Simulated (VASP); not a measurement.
Here is a VASP 6.6.1 calculation.

INCAR

```
SYSTEM = BaZrO3
ALGO = Normal
EDIFF = 1E-6
ENCUT = 600
GGA = CA
GGA_COMPAT = .FALSE.
ISIF = 2
ISMEAR = 0
LASPH = .TRUE.
LCHARG = .FALSE.
LREAL = .FALSE.
LWAVE = .FALSE.
NBANDS = 28
NELM = 120
PREC = Accurate
SIGMA = 0.01
```

KPOINTS

```
k-points
0
G
  4 4 4
  0 0 0
```

The input POSCAR:

```
BaZrO3
1.0
    4.1680995186      0.0000000000      0.0000000000
    0.0000000000      4.1680995186      0.0000000000
    0.0000000000      0.0000000000      4.1349206170
Ba Zr O
1 1 3
Direct
    0.0000000000      0.0000000000      0.0000000000
    0.5000000000      0.5000000000      0.5000000000
    0.0000000000      0.5000000000      0.5000000000
    0.5000000000      0.0000000000      0.5000000000
    0.5000000000      0.5000000000      0.0000000000
```

Potentials or basis: VASP PAW LDA potentials, release 64 (Ba_sv, Zr_sv, O).

Launch:

```sh
$ cat potpaw_LDA.64/Ba_sv/POTCAR potpaw_LDA.64/Zr_sv/POTCAR potpaw_LDA.64/O/POTCAR > POTCAR
$ mpirun -np 1 vasp_std > vasp.out
```

(1) Estimate the pressure.

(2) Predict the band gap on the k mesh.

## Answers

(1) 0.2 GPa.

(2) 3.08 eV (least direct gap 3.26 eV).

Caveat: the cell differs from its parent crystal (in-plane strain +0.005); spin-orbit coupling is left out, which moves the levels of the heavy elements.

The LDA single point behind this (5 atoms in its input) needed 38 s of wall time on one MPI rank of Intel Xeon 8481C. The host was shared with other jobs, which can slow a run.
